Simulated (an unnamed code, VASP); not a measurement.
## Two plane-wave programs on MgSe

```
CELL_PARAMETERS angstrom
4.10522 0.00000 0.00000
0.00000 5.80566 0.00000
0.00000 0.00000 4.29318
ATOMIC_POSITIONS crystal
Mg 0.00000 0.99526 0.99999
Mg 0.50000 0.49526 0.49999
Se 0.50000 0.25474 0.99999
Se 0.00000 0.75474 0.49999
```

Alike in both runs: task single point; functional PBEsol; k mesh 8 × 6 × 6; occupations gaussian, width 0.02 eV; no spin polarisation.

|  | VASP | unnamed code |
| --- | --- | --- |
| version | VASP 6.6.1 | unnamed code |
| potentials or method | VASP PAW PBE potentials, release 64 (Mg, Se), cutoff 600 eV | scalar-relativistic, plane waves, PAW |
| valence electrons in the cell | 16 | 52 |

The unnamed code gave:

| Property | Result |
| --- | --- |
| gap on the k mesh at the Fermi level (eV) | 2.46 |
| least direct gap on the mesh (eV) | 2.46 |
| pressure (GPa) | 1.0 |

Task: Which values does VASP return?

Result: gap on the k mesh at the Fermi level (eV): 2.47; least direct gap on the mesh (eV): 2.47; pressure (GPa): 1.0.

VASP's potentials were made for PBE, not for PBEsol, and the unnamed code warns of the same on its side. With one functional, cell and mesh, what is left measures potentials, basis and numerics. VASP's potentials hold 16 valence electrons a cell and the unnamed code's 52, so a difference there can come from the potentials and not from the codes.

How long it took:

|  | VASP | unnamed code |
| --- | --- | --- |
| wall time | not given | 3 s |
| run on | 1 core | 4 threads |
| processor | AMD EPYC 9R45 (Zen 5) | AMD EPYC 9R45 (Zen 5) |
| launch command | `mpirun -np 1 vasp_std > vasp.out` | `dft run input.yaml --threads 4 --pin off --max-ram 10240MiB --backend cpu --events-out ev --progress --plain --runs-dir out` |

Each time is that of a single run on a shared host, so it is rough. A time includes anything else that the run computed. The unnamed code was a development build. These times show the scale of the cost.
